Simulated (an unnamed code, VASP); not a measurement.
Two plane-wave programs on HfHCl3

File INCAR:

```
PREC = Accurate ; ENCUT = 520
EDIFF = 1E-6 ; ISMEAR = 0
SIGMA = 0.1 ; LREAL = False
LASPH = True ; NELM = 80
ALGO = Normal ; ISIF = 2
LWAVE = False ; LCHARG = False
GGA = PE ; NBANDS = 43
```

KPOINTS

```
regular mesh
0
Gamma
  2 2 2
```

File POSCAR:

```
HfHCl3
1.0
   -1.8994532841      0.0000000000      5.7987063178
    7.3896612766      0.0000000000      0.1228686270
    0.0000000000      8.2644617781      0.0000000000
Hf H Cl
2 2 6
Direct
    0.7524596069      0.9844973874      0.8885910805
    0.2524596069      0.9844973874      0.1114089195
    0.0782228240      0.0681180076      0.9344794515
    0.5782228240      0.0681180076      0.0655205485
    0.7974276906      0.2902717378      0.7967343405
    0.7953105572      0.8215487185      0.6555240093
    0.3265793214      0.7855641487      0.8815857537
    0.2974276906      0.2902717378      0.2032656595
    0.2953105572      0.8215487185      0.3444759907
    0.8265793214      0.7855641487      0.1184142463
```

Input for the unnamed code:

```yaml
crystal:
  lattice:
    - [-1.8994532841, 0.0, 5.7987063178]
    - [7.3896612766, 0.0, 0.122868627]
    - [0.0, 8.2644617781, 0.0]
  atoms:
    - { symbol: Hf, position: [0.7524596069, 0.9844973874, 0.8885910805] }
    - { symbol: Hf, position: [0.2524596069, 0.9844973874, 0.1114089195] }
    - { symbol: H, position: [0.078222824, 0.0681180076, 0.9344794515] }
    - { symbol: H, position: [0.578222824, 0.0681180076, 0.0655205485] }
    - { symbol: Cl, position: [0.7974276906, 0.2902717378, 0.7967343405] }
    - { symbol: Cl, position: [0.7953105572, 0.8215487185, 0.6555240093] }
    - { symbol: Cl, position: [0.3265793214, 0.7855641487, 0.8815857537] }
    - { symbol: Cl, position: [0.2974276906, 0.2902717378, 0.2032656595] }
    - { symbol: Cl, position: [0.2953105572, 0.8215487185, 0.3444759907] }
    - { symbol: Cl, position: [0.8265793214, 0.7855641487, 0.1184142463] }
basis:
  ecutwfc: 420
kpoints:
  mp_grid: { grid: [2, 2, 2] }
hamiltonian:
  xc: pbe
scf:
  occupations: { method: gaussian, width: 0.1 }
  lower_state_search: "off"
output:
  forces: true
  stress: true
  eigenvalues: true
```

Alike in both runs: task single point; functional PBE; k mesh 2 × 2 × 2; occupations gaussian, width 0.1 eV; no spin polarisation.

|  | VASP | unnamed code |
| --- | --- | --- |
| version | VASP 6.6.1 | unnamed code |
| potentials or method | VASP PAW PBE potentials, release 64 (Hf_pv, H, Cl) | scalar-relativistic, plane waves, PAW |
| plane-wave cutoff (eV) | 520 | 420 |
| valence electrons in the cell | 64 | 96 |

```tsv
	VASP	unnamed code	unnamed code less VASP
gap on the k mesh at the Fermi level (eV)	3.83	3.82	-0.014
least direct gap on the mesh (eV)	3.83	3.82	-0.014
pressure (GPa)	-0.3	0.0	+0.30
traceless stress, the component that is largest in VASP (GPa)	0.06	-0.01	-0.071
rms of the force components (eV/Å)	0.045	0.003	-0.0416
```

Atom by atom the forces differ by 0.043 eV/Å (rms over components). VASP's potentials hold 64 valence electrons a cell and the unnamed code's 96, so a difference there can come from the potentials and not from the codes.

The k mesh is coarse, so the values compare programs but aren't converged. Neither program's run includes spin-orbit coupling.

Cost of the runs:

|  | unnamed code | VASP |
| --- | --- | --- |
| wall time | 4.6 s | not given |
| run on | 1 thread | 1 core |
| processor | Intel Xeon 6975P-C (Granite Rapids) | Intel Xeon Platinum 8259CL (Skylake/Cascade Lake) |
| launch command | `dft run input.yaml --threads 1 --pin off --max-ram 2560MiB --backend cpu --events-out ev --progress --plain --runs-dir out` | `mpirun -np 1 vasp_std > vasp.out` |

Each time is that of a single run on a host shared with other jobs, which can slow it. A run may also have computed things that aren't shown. The unnamed code was a development build. These times show the scale of the cost.
